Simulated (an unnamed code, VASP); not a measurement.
## BaF2 in VASP and in the unnamed code

Contents of POSCAR:

```
BaF2
1.0
    0.0000000000      3.0557042000      3.0557042000
    3.0557042000      0.0000000000      3.0557042000
    3.0557042000      3.0557042000      0.0000000000
Ba F
1 2
Direct
    0.0000000000      0.0000000000      0.0000000000
    0.2500000000      0.2500000000      0.2500000000
    0.7500000000      0.7500000000      0.7500000000
```

File INCAR.step1:

```
PREC = Accurate
ENCUT = 580
ISMEAR = -1
SIGMA = 0.02
LREAL = F
LASPH = T
NELM = 120
GGA = PE
ALGO = Normal
EDIFF = 1E-5
LWAVE = T
LCHARG = F
GGA_COMPAT = F
IBRION = 2
EDIFFG = -0.01
NELMIN = 4
NSW = 100
```

File INCAR.step2:

```
PREC = Accurate
ENCUT = 580
EDIFF = 1E-7
ISMEAR = -1
SIGMA = 0.02
LREAL = F
LASPH = T
NELM = 120
ALGO = Normal
ISIF = 2
LWAVE = F
LCHARG = F
METAGGA = R2SCAN
LMIXTAU = T
IBRION = 2
NSW = 50
EDIFFG = -0.01
ISTART = 1
GGA_COMPAT = F
NELMIN = 4
```

KPOINTS

```
Automatic mesh
0
Gamma
  8 8 8
```

Input for the unnamed code:

```yaml
crystal:
  lattice:
    - [0.0, 3.0557042, 3.0557042]
    - [3.0557042, 0.0, 3.0557042]
    - [3.0557042, 3.0557042, 0.0]
  atoms:
    - { symbol: Ba, position: [0.0, 0.0, 0.0] }
    - { symbol: F, position: [0.25, 0.25, 0.25] }
    - { symbol: F, position: [0.75, 0.75, 0.75] }
  symmetry: { tolerance: 0.0003 }
hamiltonian:
  xc: r2scan
  pseudopotentials: { kind: paw, paw: { folder: soft_1 } }
basis:
  ecutwfc: 500
magnetization:
  spin_polarized: false
scf:
  occupations: { method: fermi_dirac, width: 0.02 }
kpoints:
  mp_grid: { grid: [8, 8, 8], shift: [0, 0, 0] }
  band_path:
    path:
      - [0.0, 0.0, 0.0]
      - [0.5, 0.0, 0.5]
      - [0.625, 0.25, 0.625]
      - [0.375, 0.375, 0.75]
      - [0.0, 0.0, 0.0]
      - [0.5, 0.5, 0.5]
      - [0.5, 0.25, 0.75]
      - [0.5, 0.0, 0.5]
    npoints: 10
output:
  forces: true
  stress: true
  eigenvalues: true
  write_potential: true
  elf: true
  volumetric_format: npy
  dos: { e_range: [-12, 8], de: 0.05 }
relax:
  max_steps: 30
```

Alike in both runs: task relaxation of the atoms; functional r2SCAN; k mesh 8 × 8 × 8; occupations fermi-dirac, width 0.02 eV; no spin polarisation.

|  | VASP | unnamed code |
| --- | --- | --- |
| version | VASP 6.6.1 | unnamed code |
| potentials or method | VASP PAW PBE potentials, release 64 (Ba_sv, F) | PAW plane waves |
| plane-wave cutoff (eV) | 580 | 500 |
| valence electrons in the cell | 24 | 24 |

VASP gave:

| Property | Result |
| --- | --- |
| gap on the k mesh at the Fermi level, each at its own relaxed structure (eV) | 7.50 |

Task: Which values does the unnamed code return?

Result: gap on the k mesh at the Fermi level, each at its own relaxed structure (eV): 7.59.

VASP's potentials were made for PBE, not for r2SCAN. The unnamed code's warnings: stress scf threshold loose.

Spin-orbit coupling is off throughout. Noted on VASP's run: the relaxation stopped at its first step, so nothing moved.

Run times:

|  | VASP | unnamed code |
| --- | --- | --- |
| wall time | not given | 4.4 s |
| run on | 1 core | 2 threads |
| processor | Intel Xeon 6975P-C (Granite Rapids) | Intel Xeon Platinum 8488C (Sapphire Rapids) |
| launch command | `mpirun -np 1 vasp_std > vasp.out` | `dft run input.yaml --threads 2 --pin off --max-ram 5632MiB --backend cpu --events-out ev --progress --plain --runs-dir out` |

Each time is that of a single run on a host shared with other jobs, which can slow it. The unnamed code's time covers its whole relaxation. The unnamed code was a development build.
